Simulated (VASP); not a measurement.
# ZnSnP2 (I-42d) in VASP: a series of runs

Runs on ZnSnP2. Level: PBEsol. Tasks: single point.

All numbers are computed with VASP 6.6.1; they aren't measurements. Logs are shortened: lines on timing, memory, paths and dates and some standing lists are left out, and cuts for length are marked.

## 1. The cell of the first run

Symmetry: I-42d, No. 122, tetragonal system. Conventional cell: a = 5.340 Å, b = 5.340 Å, c = 11.846 Å, α = 90.00°, β = 90.00°, γ = 90.00°. Within 3.1 Å of Zn (site symmetry -4) lie 4 P at 2.33 Å. Within 3.3 Å of Sn (site symmetry -4) lie 4 P at 2.47 Å. Within 3.1 Å of P (site symmetry 2) lie 2 Zn at 2.33 Å and 2 Sn at 2.47 Å.

## 2. Single point, PBEsol

INCAR

```
SYSTEM = ZnSnP2
  PREC = Accurate
  ENCUT = 500
  EDIFF = 1E-6
  ISMEAR = 0
  SIGMA = 0.05
  LREAL = .FALSE.
  LASPH = .TRUE.
  NELM = 120
  ALGO = Normal
  ISIF = 2
  LWAVE = .FALSE.
  LCHARG = .FALSE.
  GGA = PS
  NBANDS = 46
  GGA_COMPAT = .FALSE.
```

KPOINTS

```
regular mesh
0
G
  8 8 8
  0 0 0
```

POSCAR

```
ZnSnP2
1.0
   -2.6700500000      2.6700500000      5.9228000000
    2.6700500000     -2.6700500000      5.9228000000
    2.6700500000      2.6700500000     -5.9228000000
Zn Sn P
2 2 4
Direct
    0.7500000000      0.2500000000      0.5000000000
    0.0000000000      0.0000000000      0.0000000000
    0.2500000000      0.7500000000      0.5000000000
    0.5000000000      0.5000000000      0.0000000000
    0.3750000000      0.3504879709      0.4754879709
    0.6495120291      0.1250000000      0.0245120291
    0.1004879709      0.6250000000      0.9754879709
    0.8750000000      0.8995120291      0.5245120291
```

Potentials or basis: VASP PAW PBE potentials, release 64 (Zn, Sn_d, P).

Command:

```bash
> cat potpaw_PBE.64/Zn/POTCAR potpaw_PBE.64/Sn_d/POTCAR potpaw_PBE.64/P/POTCAR > POTCAR
> mpirun -np 1 vasp_std > vasp.out
```

OUTCAR:

```text
SYSTEM = ZnSnP2
   PREC = Accurate
   ENCUT = 500
   EDIFF = 1E-6
   ISMEAR = 0
   LREAL = .FALSE.
   LASPH = .TRUE.
   NELM = 120
   ISIF = 2
   GGA = PS

 ion  position               nearest neighbor table
   1  0.750  0.250  0.500-   6 2.33   7 2.33   8 2.33   5 2.33
   2  0.000  0.000  0.000-   5 2.33   6 2.33   8 2.33   7 2.33
   3  0.250  0.750  0.500-   6 2.47   5 2.47   8 2.47   7 2.47
   4  0.500  0.500  0.000-   8 2.47   6 2.47   7 2.47   5 2.47
   5  0.375  0.350  0.475-   2 2.33   1 2.33   3 2.47   4 2.47
   6  0.650  0.125  0.025-   1 2.33   2 2.33   4 2.47   3 2.47
   7  0.100  0.625  0.975-   1 2.33   2 2.33   4 2.47   3 2.47
   8  0.875  0.900  0.525-   1 2.33   2 2.33   3 2.47   4 2.47

  LATTYP: Found a body centered tetragonal cell.
 ALAT       =     5.3401000000
 C/A-ratio  =     2.2182356136

  Lattice vectors:

 A1 = (  -2.6700500000,   2.6700500000,   5.9228000000)
 A2 = (   2.6700500000,  -2.6700500000,   5.9228000000)
 A3 = (   2.6700500000,   2.6700500000,  -5.9228000000)

Analysis of symmetry for initial positions (statically):
=====================================================================
 Subroutine PRICEL returns:
 Original cell was already a primitive cell.

 Routine SETGRP: Setting up the symmetry group for a
 body centered tetragonal supercell.

 Subroutine GETGRP returns: Found  8 space group operations
 (whereof  4 operations were pure point group operations)
 out of a pool of 16 trial point group operations.

The static configuration has the point symmetry S_4 .
 The point group associated with its full space group is D_2d.

Analysis of symmetry for dynamics (positions and initial velocities):
=====================================================================
 Subroutine PRICEL returns:
 Original cell was already a primitive cell.

 Routine SETGRP: Setting up the symmetry group for a
 body centered tetragonal supercell.

 Subroutine GETGRP returns: Found  8 space group operations
 (whereof  4 operations were pure point group operations)
 out of a pool of 16 trial point group operations.

The dynamic configuration has the point symmetry S_4 .
 The point group associated with its full space group is D_2d.

 Subroutine INISYM returns: Found  8 space group operations
 (whereof  4 operations are pure point group operations),
 and found     1 'primitive' translations

----------------------------------------------------------------------------------------

                                     Primitive cell

  volume of cell :     168.8985

  direct lattice vectors                    reciprocal lattice vectors
    -2.670050000  2.670050000  5.922800000     0.000000000  0.187262411  0.084419531
     2.670050000 -2.670050000  5.922800000     0.187262411  0.000000000  0.084419531
     2.670050000  2.670050000 -5.922800000     0.187262411  0.187262411  0.000000000

  length of vectors
     7.024093810  7.024093810  7.024093810     0.205411460  0.205411460  0.264829041

  position of ions in fractional coordinates (direct lattice)
     0.750000000  0.250000000  0.500000000
     0.000000000  0.000000000  0.000000000
     0.250000000  0.750000000  0.500000000
     0.500000000  0.500000000  0.000000000
     0.375000000  0.350487971  0.475487971
     0.649512029  0.125000000  0.024512029
     0.100487971  0.625000000  0.975487971
     0.875000000  0.899512029  0.524512029

  ion indices of the primitive-cell ions
   primitive index   ion index
                 1           1
                 2           2
                 3           3
                 4           4
                 5           5
                 6           6
                 7           7
                 8           8

----------------------------------------------------------------------------------------

 KPOINTS: regular mesh

Automatic generation of k-mesh.
 Grid dimensions read from file:
 generate k-points for:    8    8    8

 Generating k-lattice:

  Cartesian coordinates                     Fractional coordinates (reciprocal lattice)
     0.000000000  0.023407801  0.010552441     0.125000000  0.000000000  0.000000000
     0.023407801  0.000000000  0.010552441     0.000000000  0.125000000  0.000000000
     0.023407801  0.023407801  0.000000000     0.000000000  0.000000000  0.125000000

  Length of vectors
     0.025676432  0.025676432  0.033103630

  Shift w.r.t. Gamma in fractional coordinates (k-lattice)
     0.000000000  0.000000000  0.000000000

 Subroutine IBZKPT returns following result:
 ===========================================

 Found     59 irreducible k-points:

 Following reciprocal coordinates:
            Coordinates               Weight
  0.000000  0.000000  0.000000      1.000000
  0.125000  0.000000  0.000000      8.000000
  0.250000  0.000000  0.000000      8.000000
  0.375000 -0.000000  0.000000      8.000000
  0.500000  0.000000  0.000000      4.000000
  0.125000  0.125000  0.000000      8.000000
[... 16 lines left out ...]
  0.250000  0.125000  0.125000     16.000000
  0.375000  0.125000  0.125000      8.000000
 [... further k-points ...]
   k-points           NKPTS =     59   k-points in BZ     NKDIM =     59   number of bands    NBANDS=     46
   number of dos      NEDOS =    301   number of ions     NIONS =      8
   total plane-waves  NPLWV = 157464
   dimension x,y,z NGX =    54 NGY =   54 NGZ =   54
   dimension x,y,z NGXF=   108 NGYF=  108 NGZF=  108
   ions per type =               2   2   4
   NGX,Y,Z   is equivalent  to a cutoff of  12.78, 12.78, 12.78 a.u.
   NGXF,Y,Z  is equivalent  to a cutoff of  25.56, 25.56, 25.56 a.u.
 SYSTEM =  ZnSnP2
   PREC   = accura    normal or accurate (medium, high low for compatibility)
   ISTART =      0    job   : 0-new  1-cont  2-samecut
   ICHARG =      2    charge: 1-file 2-atom 10-const
   ISPIN  =      1    spin polarized calculation?
   LNONCOLLINEAR =      F non collinear calculations
   LSORBIT =      F    spin-orbit coupling
   LASPH  =      T    aspherical Exc in radial PAW
   ENCUT  =  500.0 eV  36.75 Ry    6.06 a.u.  12.81 12.81 12.81*2*pi/ulx,y,z
   NELM   =    120;   NELMIN=  2; NELMDL= -5     # of ELM steps
   EDIFF  = 0.1E-05   stopping-criterion for ELM
   LREAL  =      F    real-space projection
[... 7 lines left out ...]
   TEBEG  =    0.0;   TEEND  =   0.0 temperature during run
   PSTRESS=    0.0 pullay stress
   NELECT =      72.0000    total number of electrons
   NUPDOWN=      -1.0000    fix difference up-down
   EMIN   =  10.00;   EMAX   =-10.00  energy-range for DOS
   EFERMI =   0.00;   METHOD = LEGACY
   ISMEAR =     0;   SIGMA  =   0.05  broadening in eV -4-tet -1-fermi 0-gaus
   EFERMI_NEDOS =   21; number of points for ismear=-14 and -15
   IALGO  =     38    algorithm
   IMIX   =      4    mixing-type and parameters
     AMIX     =   0.40;   BMIX     =  1.00
     AMIX_MAG =   1.60;   BMIX_MAG =  1.00
  volume/ion in A,a.u.               =      21.11       142.47
  Fermi-wavevector in a.u.,A,eV,Ry     =   1.232094  2.328319 20.654388  1.518055
  Thomas-Fermi vector in A             =   2.366877
   LORBIT       =      0    0 simple, 1 ext, 2 COOP (PROOUT), +10 PAW based schemes
   GGA     = PS    functional components
   LHFCALC =     F    Hartree Fock is set to
   AEXX    =    0.0000 exact exchange contribution
   IVDW    =     0    specifies the selected vdW correction
   LEPSILON=     F    determine dielectric tensor
   LRPA    =     F    only Hartree local field effects (RPA)
 non-spin polarized calculation
 Gauss-broadening in eV      SIGMA  =   0.05
  energy-cutoff  :      500.00
  volume of cell :      168.90
 maximum number of plane-waves:      4314
 NGX is ok and might be reduce to    54

 number of electron      72.0000024 magnetization

 Free energy of the ion-electron system (eV)
  ---------------------------------------------------
  ext. energy  EPLUGINS =         0.00000000
  ---------------------------------------------------
  free energy    TOTEN  =       -35.79774398 eV

  energy without entropy =      -35.79774398  energy(sigma->0) =      -35.79774398

 E-fermi :   5.8020     XC(G=0): -10.0464

 val. band max:        5.5423370044   @ k =   0.0000   0.0000   0.0000
 cond. band min:       6.2749768183   @ k =   0.5000   0.5000   0.5000
 fundamental gap:      0.7326398139
 Fermi energy:         5.8020326724

 k-point     1 :       0.0000    0.0000    0.0000
  band No.  band energies     occupation
      1     -16.3063      2.00000
      2     -16.2890      2.00000
      3     -16.2890      2.00000
      4     -16.2866      2.00000
      5     -16.2540      2.00000
      6     -16.2540      2.00000
[... 38 lines left out ...]
     45       9.6812      0.00000
     46       9.7050      0.00000

 k-point     2 :       0.1250    0.0000    0.0000
  band No.  band energies     occupation
      1     -16.3061      2.00000
      2     -16.2904      2.00000
      3     -16.2894      2.00000
      4     -16.2850      2.00000
      5     -16.2556      2.00000
      6     -16.2534      2.00000
[... 38 lines left out ...]
     45       9.5094      0.00000
     46       9.8881      0.00000

 k-point     3 :       0.2500    0.0000    0.0000
  band No.  band energies     occupation
      1     -16.3054      2.00000
      2     -16.2931      2.00000
      3     -16.2900      2.00000
      4     -16.2817      2.00000
      5     -16.2597      2.00000
      6     -16.2518      2.00000
[... 38 lines left out ...]
     45       9.6714      0.00000
     46      10.4098      0.00000

 k-point     4 :       0.3750   -0.0000    0.0000
  band No.  band energies     occupation
      1     -16.3043      2.00000
      2     -16.2960      2.00000
      3     -16.2904      2.00000
      4     -16.2776      2.00000
      5     -16.2648      2.00000
      6     -16.2504      2.00000
[... 920 lines left out ...]
     45      10.3784      0.00000
     46      10.5521      0.00000

 k-point    23 :       0.2500    0.1250    0.1250
  band No.  band energies     occupation
      1     -16.3042      2.00000
      2     -16.2984      2.00000
      3     -16.2848      2.00000
      4     -16.2772      2.00000
      5     -16.2647      2.00000
      6     -16.2576      2.00000
[... 38 lines left out ...]
     45      10.3662      0.00000
     46      10.6515      0.00000

 k-point    24 :       0.3750    0.1250    0.1250
  band No.  band energies     occupation
      1     -16.3035      2.00000
      2     -16.2996      2.00000
      3     -16.2849      2.00000
      4     -16.2733      2.00000
      5     -16.2692      2.00000
      6     -16.2571      2.00000
[... 38 lines left out ...]
     45      10.4524      0.00000
     46      10.5896      0.00000

 [... further k-points ...]
[... 5 lines left out ...]
  --------------------------------------------------------------------------------------
  -------------------------------------------------------------------------------------
  Total        7.0507467      7.0507467     -0.0329754      0.0000000      0.0000000      0.0000000
  in kB       66.8836315     66.8836315     -0.3128059      0.0000000      0.0000000      0.0000000
  external PRESSURE =      44.4848190 kB  Pullay stress =       0.0000000 kB

 VOLUME and BASIS-vectors are now :
 -----------------------------------------------------------------------------
  energy-cutoff  :      500.00
  volume of cell :      168.90
      direct lattice vectors                 reciprocal lattice vectors
    -2.670050000  2.670050000  5.922800000     0.000000000  0.187262411  0.084419531
     2.670050000 -2.670050000  5.922800000     0.187262411  0.000000000  0.084419531
     2.670050000  2.670050000 -5.922800000     0.187262411  0.187262411  0.000000000

 POSITION                                       TOTAL-FORCE (eV/Angst)
 -----------------------------------------------------------------------------------
      0.00000      2.67005      2.96140         0.000000      0.000000      0.000000
      0.00000      0.00000      0.00000         0.000000      0.000000     -0.000000
      2.67005      0.00000      2.96140         0.000000      0.000000      0.000000
      0.00000      0.00000      5.92280         0.000000      0.000000      0.000000
      1.20413      1.33502      1.48070        -0.229652     -0.000000     -0.000000
     -1.33502      1.46592      4.44210         0.000000      0.229652      0.000000
      4.00507      1.20413     -1.48070        -0.000000     -0.229652     -0.000000
      1.46592      1.33503      7.40350         0.229652      0.000000      0.000000
 -----------------------------------------------------------------------------------
    total drift:                               -0.000002     -0.000002     -0.000002

  FREE ENERGIE OF THE ION-ELECTRON SYSTEM (eV)
  ---------------------------------------------------
  free  energy   TOTEN  =       -35.7977439766 eV

  energy  without entropy=      -35.7977439766  energy(sigma->0) =      -35.79774398
```

Run time: 20 min. Hardware: 1 thread of Oxide Virtual Turin-like, shared host; peak memory 0.58 GiB.

What came out:

| Quantity | Value |
| --- | --- |
| Free energy | -35.7977 eV |
| Pressure | 4.4 GPa |
| Largest force | 0.230 eV/Å |
| Band gap on the k mesh | 0.73 eV (least direct gap 0.81 eV) |

Forces on the atoms (eV/Å):
```
Zn   0.000  0.000  0.000
Zn   0.000  0.000  0.000
Sn   0.000  0.000  0.000
Sn   0.000  0.000  0.000
P   -0.230  0.000  0.000
P    0.000  0.230  0.000
P    0.000 -0.230  0.000
P    0.230  0.000  0.000
```

Levels at points of the mesh, in eV from the valence-band top:
| k point | band 33 | band 34 | band 35 | band 36 | band 37 | band 38 | band 39 | band 40 |
| --- | --- | --- | --- | --- | --- | --- | --- | --- |
| (0.00, 0.00, 0.00) | -2.57 | -0.65 | 0.00 | 0.00 | 0.80 | 1.44 | 1.74 | 2.93 |
| (0.50, 0.00, 0.00) | -2.67 | -2.52 | -1.87 | -1.44 | 2.15 | 2.16 | 2.51 | 3.07 |
| (0.50, 0.50, 0.00) | -0.99 | -0.99 | -0.92 | -0.92 | 0.79 | 0.79 | 3.27 | 3.27 |
| (0.50, 0.50, 0.50) | -1.71 | -1.71 | -1.46 | -1.46 | 0.73 | 0.73 | 0.93 | 0.93 |

Caveat: the stress differs along the axes, from -0 to 7 GPa; semilocal functionals underestimate gaps, and a narrow one can read as zero; the PAW data sets were made with another functional, which shifts forces and pressure a little; spin-orbit coupling is left out, which moves the levels of the heavy elements.

## 3. Single point, PBEsol

This run uses another cell than the first one, of 21.17 Å³/atom.

INCAR

```
PREC = Accurate ; ENCUT = 500
EDIFF = 1E-6 ; ISMEAR = 0
SIGMA = 0.05 ; LREAL = F
LASPH = T ; NELM = 120
ALGO = Normal ; ISIF = 2
LWAVE = F ; LCHARG = F
GGA = PS ; NBANDS = 46
GGA_COMPAT = F
```

KPOINTS

```
regular mesh
0
Gamma
  8 8 8
```

Changes to POSCAR since step 2:

```diff
@@ -2,5 +2,5 @@
 1.0
-   -2.6700500000      2.6700500000      5.9228000000
-    2.6700500000     -2.6700500000      5.9228000000
-    2.6700500000      2.6700500000     -5.9228000000
+   -2.8105826831      2.8105826831      5.3587000000
+    2.8105826831     -2.8105826831      5.3587000000
+    2.8105826831      2.8105826831     -5.3587000000
 Zn Sn P
```

Potentials or basis: VASP PAW PBE potentials, release 64 (Zn, Sn_d, P).

Command:

```bash
> cat potpaw_PBE.64/Zn/POTCAR potpaw_PBE.64/Sn_d/POTCAR potpaw_PBE.64/P/POTCAR > POTCAR
> mpirun -np 1 vasp_std > vasp.out
```

It took 17 min on 1 thread of Oxide Virtual Turin-like, shared host; peak memory 0.53 GiB.

The run converged. Its results:

* Free energy: -35.9874 eV
* Pressure: 4.3 GPa
* Largest force: 0.010 eV/Å
* Band gap on the k mesh: 0.73 eV (least direct gap 0.77 eV)

Forces on the atoms (eV/Å):
```
Zn   0.000  0.000  0.000
Zn   0.000  0.000  0.000
Sn   0.000  0.000  0.000
Sn   0.000  0.000  0.000
P   -0.010  0.000  0.000
P    0.000  0.010  0.000
P    0.000 -0.010  0.000
P    0.010  0.000  0.000
```

Stress tensor (GPa, compression positive):
```
3.46 0.00 0.00
0.00 3.46 0.00
0.00 0.00 5.98
```

Levels at points of the mesh, in eV from the valence-band top:
| k point | band 32 | band 33 | band 34 | band 35 | band 36 | band 37 | band 38 | band 39 | band 40 | band 41 |
| --- | --- | --- | --- | --- | --- | --- | --- | --- | --- | --- |
| (0.00, 0.00, 0.00) | -3.15 | -3.15 | -0.24 | -0.24 | 0.00 | 0.77 | 0.93 | 1.04 | 3.22 | 3.22 |
| (0.50, 0.00, 0.00) | -2.72 | -2.61 | -2.16 | -1.75 | -1.20 | 2.52 | 2.58 | 2.69 | 3.46 | 3.66 |
| (0.50, 0.50, 0.00) | -1.90 | -1.54 | -1.54 | -1.02 | -1.02 | 0.98 | 0.98 | 2.39 | 2.39 | 3.89 |
| (0.50, 0.50, 0.50) | -2.86 | -2.17 | -2.17 | -1.85 | -1.85 | 1.04 | 1.04 | 1.09 | 1.09 | 1.90 |

Caveat: the cell stands under pressure; semilocal functionals underestimate gaps, and a narrow one can read as zero; the PAW data sets were made with another functional, which shifts forces and pressure a little; spin-orbit coupling is left out, which moves the levels of the heavy elements. A k mesh can miss the band edges.

## 4. Single point, PBEsol

This run uses another cell than the first one, of 22.24 Å³/atom.

INCAR

```
SYSTEM = ZnSnP2
ALGO     = Normal         ! electronic algorithm
EDIFF    = 1E-6           ! SCF threshold, eV
ENCUT    = 500            ! plane-wave cutoff, eV
GGA      = PS             ! functional
GGA_COMPAT= .FALSE.      
ISIF     = 2              ! what is computed and relaxed
ISMEAR   = 0              ! smearing method
LASPH    = .TRUE.         ! aspherical terms in the spheres
LCHARG   = .FALSE.        ! write CHGCAR
LREAL    = .FALSE.        ! projectors in reciprocal space
LWAVE    = .FALSE.        ! write WAVECAR
NBANDS   = 46             ! bands
NELM     = 120            ! most SCF steps
PREC     = Accurate       ! precision mode
SIGMA    = 0.05           ! smearing width, eV
```

KPOINTS

```
k-points
0
G
  8 8 8
  0 0 0
```

Changes to POSCAR since step 3:

```diff
@@ -2,5 +2,5 @@
 1.0
-   -2.8105826831      2.8105826831      5.3587000000
-    2.8105826831     -2.8105826831      5.3587000000
-    2.8105826831      2.8105826831     -5.3587000000
+   -2.7403000000      2.7403000000      5.9228000000
+    2.7403000000     -2.7403000000      5.9228000000
+    2.7403000000      2.7403000000     -5.9228000000
 Zn Sn P
```

Command:

```bash
> cat potpaw_PBE.64/Zn/POTCAR potpaw_PBE.64/Sn_d/POTCAR potpaw_PBE.64/P/POTCAR > POTCAR
> mpirun -np 1 vasp_std > vasp.out
```

It took 15 min on 1 thread of Oxide Virtual Turin-like, shared host; peak memory 0.62 GiB.

Results (log left out):

* Free energy: -36.0292 eV
* Pressure: 0.1 GPa
* Largest force: 0.078 eV/Å
* Band gap on the k mesh: 0.63 eV

Forces on the atoms (eV/Å):
```
Zn   0.000  0.000  0.000
Zn   0.000  0.000  0.000
Sn   0.000  0.000  0.000
Sn   0.000  0.000  0.000
P   -0.078  0.000  0.000
P    0.000  0.078  0.000
P    0.000 -0.078  0.000
P    0.078  0.000  0.000
```

Stress tensor (GPa, compression positive):
```
 1.72  0.00  0.00
 0.00  1.72  0.00
 0.00  0.00 -3.00
```

Levels at points of the mesh, in eV from the valence-band top:
| k point | band 33 | band 34 | band 35 | band 36 | band 37 | band 38 | band 39 | band 40 |
| --- | --- | --- | --- | --- | --- | --- | --- | --- |
| (0.00, 0.00, 0.00) | -2.45 | -0.45 | 0.00 | 0.00 | 0.63 | 1.44 | 1.68 | 3.03 |
| (0.50, 0.00, 0.00) | -2.45 | -2.26 | -1.69 | -1.27 | 2.15 | 2.30 | 2.48 | 3.25 |
| (0.50, 0.50, 0.00) | -0.98 | -0.98 | -0.88 | -0.88 | 0.82 | 0.82 | 3.09 | 3.09 |
| (0.50, 0.50, 0.50) | -1.65 | -1.65 | -1.37 | -1.37 | 0.96 | 0.96 | 1.06 | 1.06 |

Caveat: semilocal functionals underestimate gaps, and a narrow one can read as zero; the PAW data sets were made with another functional, which shifts forces and pressure a little; spin-orbit coupling is left out, which moves the levels of the heavy elements. A k mesh can miss the band edges.

(Part 1 of 2 ends here.)
